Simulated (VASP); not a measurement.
## Pd: single point with LDA

Crystal: Pd.

```
Pd
1.0
     1.52697    1.52697    1.52697
    -1.52697    1.52697    1.52697
    -1.52697   -1.52697    1.52697
Pd
1
Direct
  0.00000 0.00000 0.00000
```

This isn't the form of Pd at room conditions, which is fcc.

| Item | Value |
| --- | --- |
| Program | VASP 6.6.1 |
| Task | single point |
| Functional | LDA |
| Potentials or basis | VASP PAW LDA potentials, release 64 (Pd) |
| Cutoff | 500 eV |
| k mesh | 20 × 20 × 20 |
| Occupations | gaussian, width 0.05 eV |
| Spin | no spin polarisation |
| Dipole correction | no |
| Further INCAR settings | ALGO = Normal; EDIFF = 1e-06; NBANDS = 11 |

| Property | Result |
| --- | --- |
| Pressure | 0.3 GPa |
| Band gap on the k mesh | zero (bands 5 and 6 overlap by 1.76 eV) |

Levels at points of the mesh, in eV from the Fermi level:
```tsv
k point	band 3	band 4	band 5	band 6	band 7	band 8
(0.00, 0.00, 0.00)	-3.13	-3.13	-0.97	-0.97	19.42	19.42
(0.50, 0.00, 0.00)	-1.06	-0.71	0.69	1.30	8.25	15.20
(0.50, 0.50, 0.50)	0.27	0.27	0.27	9.30	9.30	9.30
```

It took 35 s on 1 thread of Intel Xeon 8481C (shared host), peak memory 0.15 GiB.
